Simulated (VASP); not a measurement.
# NaH (Immm) in VASP: further runs, part 2 of 2

VASP 6.6.1. The steps go on from the part before.

### 3 Single point, r2SCAN (engineering shear strain xy -0.0750, normal strain along z +0.0700)

Input file POSCAR:

```
NaH
1.0
   -0.0898886864      2.3970316378      2.5648238524
    2.3970316378     -0.0898886864      2.5648238524
    2.3071429514      2.3071429514      0.0000000000
Na H
1 1
Direct
    0.0000000000      0.0000000000      0.0000000000
    0.5000000000      0.5000000000      0.5000000000
```

Input file INCAR.step1:

```
PREC     = Accurate       # precision mode
ENCUT    = 520            # plane-wave cutoff, eV
ISMEAR   = -1             # smearing method
SIGMA    = 0.2            # smearing width, eV
LREAL    = F              # projectors in reciprocal space
LASPH    = T              # aspherical terms in the spheres
NELM     = 60             # most SCF steps
NBANDS   = 11             # bands
GGA      = PE             # functional
ALGO     = Normal         # electronic algorithm
EDIFF    = 1E-4           # SCF threshold, eV
LWAVE    = T              # write WAVECAR
LCHARG   = F              # write CHGCAR
```

Input file INCAR.step2:

```
PREC     = Accurate       # precision mode
ENCUT    = 520            # plane-wave cutoff, eV
EDIFF    = 1E-6           # SCF threshold, eV
ISMEAR   = -1             # smearing method
SIGMA    = 0.2            # smearing width, eV
LREAL    = F              # projectors in reciprocal space
LASPH    = T              # aspherical terms in the spheres
NELM     = 60             # most SCF steps
ALGO     = Normal         # electronic algorithm
ISIF     = 2              # what is computed and relaxed
LWAVE    = F              # write WAVECAR
LCHARG   = F              # write CHGCAR
METAGGA  = R2SCAN         # meta-GGA
LMIXTAU  = T            
NBANDS   = 11             # bands
ISTART   = 1
```

Input file KPOINTS:

```
Automatic mesh
0
Gamma
  8 8 8
```

Potentials or basis: VASP PAW PBE potentials, release 64 (Na_pv, H).

Started as:

```sh
> cat potpaw_PBE.64/Na_pv/POTCAR potpaw_PBE.64/H/POTCAR > POTCAR
> cp INCAR.step1 INCAR
> mpirun -np 1 vasp_std > vasp.out
> cp INCAR.step2 INCAR
> mpirun -np 1 vasp_std > vasp.out
```

OUTCAR:

```text
PREC = Accurate
   ENCUT = 520
   EDIFF = 1E-6
   ISMEAR = -1
   LREAL = F
   LASPH = T
   NELM = 60
   ISIF = 2
   METAGGA = R2SCAN
   ISTART = 1

 ion  position               nearest neighbor table
   1  0.000  0.000  0.000-
   2  0.500  0.500  0.500-

  LATTYP: Found a body centered orthorhombic cell.
 ALAT       =     3.2627928522
 B/A-ratio  =     1.0779220779
 C/A-ratio  =     1.5721646875

  Lattice vectors:

 A1 = (   0.0898886864,  -2.3970316378,  -2.5648238524)
 A2 = (  -0.0898886864,   2.3970316378,  -2.5648238524)
 A3 = (   2.3970316378,  -0.0898886864,   2.5648238524)

Analysis of symmetry for initial positions (statically):
=====================================================================
 Subroutine PRICEL returns:
 Original cell was already a primitive cell.

 Routine SETGRP: Setting up the symmetry group for a
 body centered orthorhombic supercell.

 Subroutine GETGRP returns: Found  8 space group operations
 (whereof  8 operations were pure point group operations)
 out of a pool of  8 trial point group operations.

The static configuration has the point symmetry D_2h.

Analysis of symmetry for dynamics (positions and initial velocities):
=====================================================================
 Subroutine PRICEL returns:
 Original cell was already a primitive cell.

 Routine SETGRP: Setting up the symmetry group for a
 body centered orthorhombic supercell.

 Subroutine GETGRP returns: Found  8 space group operations
 (whereof  8 operations were pure point group operations)
 out of a pool of  8 trial point group operations.

The dynamic configuration has the point symmetry D_2h.

 Subroutine INISYM returns: Found  8 space group operations
 (whereof  8 operations are pure point group operations),
 and found     1 'primitive' translations

----------------------------------------------------------------------------------------

                                     Primitive cell

  volume of cell :      29.4323

  direct lattice vectors                    reciprocal lattice vectors
    -0.089888686  2.397031638  2.564823852    -0.201051877  0.201051877  0.194945161
     2.397031638 -0.089888686  2.564823852     0.201051877 -0.201051877  0.194945161
     2.307142951  2.307142951  0.000000000     0.216718257  0.216718257 -0.194945161

  length of vectors
     3.511717819  3.511717819  3.262792852     0.344742412  0.344742412  0.363231637

  position of ions in fractional coordinates (direct lattice)
     0.000000000  0.000000000  0.000000000
     0.500000000  0.500000000  0.500000000

  ion indices of the primitive-cell ions
   primitive index   ion index
                 1           1
                 2           2

----------------------------------------------------------------------------------------

 KPOINTS: Automatic mesh

Automatic generation of k-mesh.
 Grid dimensions read from file:
 generate k-points for:    8    8    8

 Generating k-lattice:

  Cartesian coordinates                     Fractional coordinates (reciprocal lattice)
    -0.025131485  0.025131485  0.024368145     0.125000000  0.000000000  0.000000000
     0.025131485 -0.025131485  0.024368145     0.000000000  0.125000000  0.000000000
     0.027089782  0.027089782 -0.024368145     0.000000000  0.000000000  0.125000000

  Length of vectors
     0.043092802  0.043092802  0.045403955

  Shift w.r.t. Gamma in fractional coordinates (k-lattice)
     0.000000000  0.000000000  0.000000000

 Subroutine IBZKPT returns following result:
 ===========================================

 Found     95 irreducible k-points:

 Following reciprocal coordinates:
            Coordinates               Weight
  0.000000  0.000000  0.000000      1.000000
  0.125000  0.000000  0.000000      4.000000
  0.250000  0.000000  0.000000      4.000000
  0.375000 -0.000000  0.000000      4.000000
  0.500000  0.000000  0.000000      2.000000
  0.125000  0.125000  0.000000      2.000000
[... 16 lines left out ...]
  0.125000  0.000000  0.125000      4.000000
  0.250000  0.000000  0.125000      8.000000
 [... further k-points ...]
   k-points           NKPTS =     95   k-points in BZ     NKDIM =     95   number of bands    NBANDS=     11
   number of dos      NEDOS =    301   number of ions     NIONS =      2
   total plane-waves  NPLWV =  18816
   dimension x,y,z NGX =    28 NGY =   28 NGZ =   24
   dimension x,y,z NGXF=    56 NGYF=   56 NGZF=   48
   ions per type =               1   1
   NGX,Y,Z   is equivalent  to a cutoff of  13.26, 13.26, 12.23 a.u.
   NGXF,Y,Z  is equivalent  to a cutoff of  26.51, 26.51, 24.46 a.u.
 SYSTEM =  unknown system
   PREC   = accura    normal or accurate (medium, high low for compatibility)
   ISTART =      1    job   : 0-new  1-cont  2-samecut
   ICHARG =      0    charge: 1-file 2-atom 10-const
   ISPIN  =      1    spin polarized calculation?
   LNONCOLLINEAR =      F non collinear calculations
   LSORBIT =      F    spin-orbit coupling
   LASPH  =      T    aspherical Exc in radial PAW
   ENCUT  =  520.0 eV  38.22 Ry    6.18 a.u.   6.53  6.53  6.07*2*pi/ulx,y,z
   NELM   =     60;   NELMIN=  2; NELMDL=  0     # of ELM steps
   EDIFF  = 0.1E-05   stopping-criterion for ELM
   LREAL  =      F    real-space projection
   EDIFFG = 0.1E-04   stopping-criterion for IOM
   NSW    =      0    number of steps for IOM
   IBRION =     -1    ionic relax: 0-MD 1-quasi-New 2-CG
   NFREE  =      0    steps in history (QN), initial steepest desc. (CG)
   ISIF   =      2    stress and relaxation
   ISYM   =      2    0-nonsym 1-usesym 2-fastsym
   POTIM  = 0.5000    time-step for ionic-motion
   TEBEG  =    0.0;   TEEND  =   0.0 temperature during run
   PSTRESS=    0.0 pullay stress
   NELECT =       8.0000    total number of electrons
   NUPDOWN=      -1.0000    fix difference up-down
   EMIN   =  10.00;   EMAX   =-10.00  energy-range for DOS
   EFERMI =   0.00;   METHOD = LEGACY
   ISMEAR =    -1;   SIGMA  =   0.20  broadening in eV -4-tet -1-fermi 0-gaus
   EFERMI_NEDOS =   21; number of points for ismear=-14 and -15
   IALGO  =     38    algorithm
   IMIX   =      4    mixing-type and parameters
     AMIX     =   0.40;   BMIX     =  1.00
     AMIX_MAG =   1.60;   BMIX_MAG =  1.00
  volume/ion in A,a.u.               =      14.72        99.31
  Fermi-wavevector in a.u.,A,eV,Ry     =   1.060466  2.003991 15.300958  1.124589
  Thomas-Fermi vector in A             =   2.195848
   LORBIT       =      0    0 simple, 1 ext, 2 COOP (PROOUT), +10 PAW based schemes
   METAGGA = R2SCAN    functional components
   LHFCALC =     F    Hartree Fock is set to
   AEXX    =    0.0000 exact exchange contribution
   IVDW    =     0    specifies the selected vdW correction
   LEPSILON=     F    determine dielectric tensor
   LRPA    =     F    only Hartree local field effects (RPA)
 non-spin polarized calculation
  energy-cutoff  :      520.00
  volume of cell :       29.43
 maximum number of plane-waves:       814
 NGX is ok and might be reduce to    28

 number of electron       8.0000001 magnetization

 Free energy of the ion-electron system (eV)
  ---------------------------------------------------
  ext. energy  EPLUGINS =         0.00000000
  ---------------------------------------------------
  free energy    TOTEN  =        -7.57100227 eV

  energy without entropy =       -7.57098831  energy(sigma->0) =       -7.57099529

 E-fermi :   0.7301     XC(G=0):  -7.9791

 val. band max:       -1.4915074080   @ k =  -0.2500   0.2500   0.5000
 cond. band min:       2.5021084748   @ k =   0.5000   0.0000   0.0000
 fundamental gap:      3.9936158828
 Fermi energy:         0.7300784528

 k-point     1 :       0.0000    0.0000    0.0000
  band No.  band energies     occupation
      1     -24.5817      2.00000
      2     -24.5639      2.00000
      3     -24.5510      2.00000
      4      -5.0078      2.00000
      5       9.3205      0.00000
      6      13.7395      0.00000
      7      14.3712      0.00000
      8      14.4584      0.00000
      9      14.7527      0.00000
     10      15.5703      0.00000
     11      16.3221      0.00000
[... 309 lines left out ...]
 k-point    24 :       0.2500    0.0000    0.1250
  band No.  band energies     occupation
      1     -24.5953      2.00000
      2     -24.5771      2.00000
      3     -24.5684      2.00000
      4      -4.0965      2.00000
      5       6.6075      0.00000
      6       9.7617      0.00000
      7      11.6631      0.00000
      8      14.2089      0.00000
      9      15.0649      0.00000
     10      17.9465      0.00000
     11      18.9690      0.00000

 [... further k-points ...]

------------------------ aborting loop because EDIFF is reached ----------------------------------------

  FORCE on cell =-STRESS in cart. coord.  units (eV):
  Direction    XX          YY          ZZ          XY          YZ          ZX
  --------------------------------------------------------------------------------------
  -------------------------------------------------------------------------------------
  Total       -0.1718970     -0.1718970     -0.5233464      0.3587101     -0.0000000     -0.0000000
  in kB       -9.3573953     -9.3573953    -28.4889159     19.5267636     -0.0000000     -0.0000000
  external PRESSURE =     -15.7345688 kB  Pullay stress =       0.0000000 kB

 VOLUME and BASIS-vectors are now :
 -----------------------------------------------------------------------------
  energy-cutoff  :      520.00
  volume of cell :       29.43
      direct lattice vectors                 reciprocal lattice vectors
    -0.089888686  2.397031638  2.564823852    -0.201051877  0.201051877  0.194945161
     2.397031638 -0.089888686  2.564823852     0.201051877 -0.201051877  0.194945161
     2.307142951  2.307142951  0.000000000     0.216718257  0.216718257 -0.194945161

 POSITION                                       TOTAL-FORCE (eV/Angst)
 -----------------------------------------------------------------------------------
      0.00000      0.00000      0.00000        -0.000000      0.000000      0.000000
      2.30714      2.30714      2.56482         0.000000     -0.000000     -0.000000
 -----------------------------------------------------------------------------------
    total drift:                               -0.000000      0.000000      0.000000

  FREE ENERGIE OF THE ION-ELECTRON SYSTEM (eV)
  ---------------------------------------------------
  free  energy   TOTEN  =        -7.5710022707 eV

  energy  without entropy=       -7.5709883107  energy(sigma->0) =       -7.57099529
```

It took 1.7 min on 1 thread of AMD EPYC 7R13 (Zen 3), shared host; peak memory 0.13 GiB.

Results:

```yaml
Free_energy: -7.5710 eV
Pressure: -1.6 GPa
Band_gap_on_the_k_mesh: 3.99 eV (least direct gap 4.97 eV)
```

Caveat: the cell differs from its parent crystal (engineering shear strain xy -0.0750, normal strain along z +0.0700); the PAW data sets were made with another functional, which shifts forces and pressure a little. A k mesh can miss the band edges.
